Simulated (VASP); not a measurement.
Wanted: the native input for a VASP 6.6.1 run.

| Property | Result |
| --- | --- |
| Task | single point |
| Functional | PBE |
| Dispersion | D3(BJ) |
| Potentials or basis | VASP PAW PBE potentials, release 64 (Sn_d, O) |
| Cutoff | 600 eV |
| k mesh | 12 × 12 × 4 |
| Occupations | gaussian, width 0.05 eV |
| Spin | no spin polarisation |
| Dipole correction | no |
| Further INCAR settings | ALGO = Normal; EDIFF = 1e-06; NBANDS = 35 |

The structure of SnO2 lies in POSCAR:

```
SnO2
1.0
    3.2112908149      0.0000000000      0.0000000000
   -1.6056454074      2.7810594246      0.0000000000
    0.0000000000      0.0000000000     10.3366770592
Sn O
2 4
Direct
   -0.2700302570     -0.1501055664      0.5000000000
    0.2700302570      0.1501055664      0.0000000000
    0.3932420504      0.1813408961      0.4018520904
    0.9400912829      0.4853257706      0.0981479096
    0.0599087171      0.5146742294      0.5981479096
    0.6067579496      0.8186591039      0.9018520904
```

One way to write it, as run:

INCAR

```
SYSTEM = SnO2
ALGO = Normal
EDIFF = 1E-6
ENCUT = 600
GGA = PE
GGA_COMPAT = .FALSE.
ISIF = 2
ISMEAR = 0
IVDW = 12
LASPH = .TRUE.
LCHARG = .FALSE.
LREAL = .FALSE.
LWAVE = .FALSE.
NBANDS = 35
NELM = 120
PREC = Accurate
SIGMA = 0.05
```

KPOINTS

```
k-points
0
G
  12 12 4
  0 0 0
```

Potentials or basis: VASP PAW PBE potentials, release 64 (Sn_d, O).

Command:

```bash
$ cat potpaw_PBE.64/Sn_d/POTCAR potpaw_PBE.64/O/POTCAR > POTCAR
$ mpirun -np 1 vasp_std > vasp.out
```

It gave:

- Pressure: 0.2 GPa
- Largest force: 0.139 eV/Å
- Band gap on the k mesh: 2.22 eV (least direct gap 2.50 eV)
- Dispersion energy per atom: -0.165 eV

Caveat: spin-orbit coupling is left out, which moves the levels of the heavy elements.

It took 6.1 min on 1 thread of Intel(R) Xeon(R) 6975P-C (Granite Rapids), with other jobs on the host, peak memory 0.75 GiB.
